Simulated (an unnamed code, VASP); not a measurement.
## Two plane-wave programs on BN

```xyz
4
Lattice="2.5440 0.0000 0.0000 -1.2720 2.2031 0.0000 0.0000 0.0000 4.2077" Properties=species:S:1:pos:R:3 pbc="T T T"
B     1.2720    0.7344    4.2069
B     0.0000    1.4688    2.1030
N     1.2720    0.6638    2.6053
N     0.0000    1.3982    0.5015
```

Change from the starting cell: all N atoms moved +0.075 Å, as atom 3 towards its neighbour atom 2 (B) at 1.561 Å.

Alike in both runs: task single point; functional r2SCAN; k mesh 12 × 12 × 6; occupations gaussian, width 0.05 eV; no spin polarisation.

|  | VASP | unnamed code |
| --- | --- | --- |
| version | VASP 6.6.1 | unnamed code |
| potentials or method | VASP PAW PBE potentials, release 64 (B, N) | scalar-relativistic, plane waves, PAW |
| plane-wave cutoff (eV) | 520 | 500 |
| valence electrons in the cell | 16 | 16 |

```csv
,VASP,unnamed code,unnamed code less VASP
gap on the k mesh at the Fermi level (eV),5.64,5.67,+0.032
least direct gap on the mesh (eV),8.64,8.66,+0.023
pressure (GPa),3.1,2.1,-1.08
"traceless stress, the component that is largest in VASP (GPa)",2.29,2.18,-0.115
rms of the force components (eV/Å),1.153,1.152,-0.0013
```

VASP's potentials were made for PBE, not for r2SCAN. Atom by atom the forces differ by 0.002 eV/Å (rms over components). The functional is the same, so the differences come from potentials, cutoffs and numerics.

Run times:

|  | VASP | unnamed code |
| --- | --- | --- |
| wall time | not given | 15 s |
| run on | 1 core | 1 thread |
| processor | Intel Xeon 8259CL | Arm Neoverse V2 |
| launch command | `mpirun -np 1 vasp_std > vasp.out` | `dft run input.yaml --threads 1 --pin off --max-ram 2560MiB --backend cpu --events-out ev --progress --plain --runs-dir out` |

Each run was timed once on a shared host, so it is rough. A run may also have computed things that aren't shown. The unnamed code was a development build.
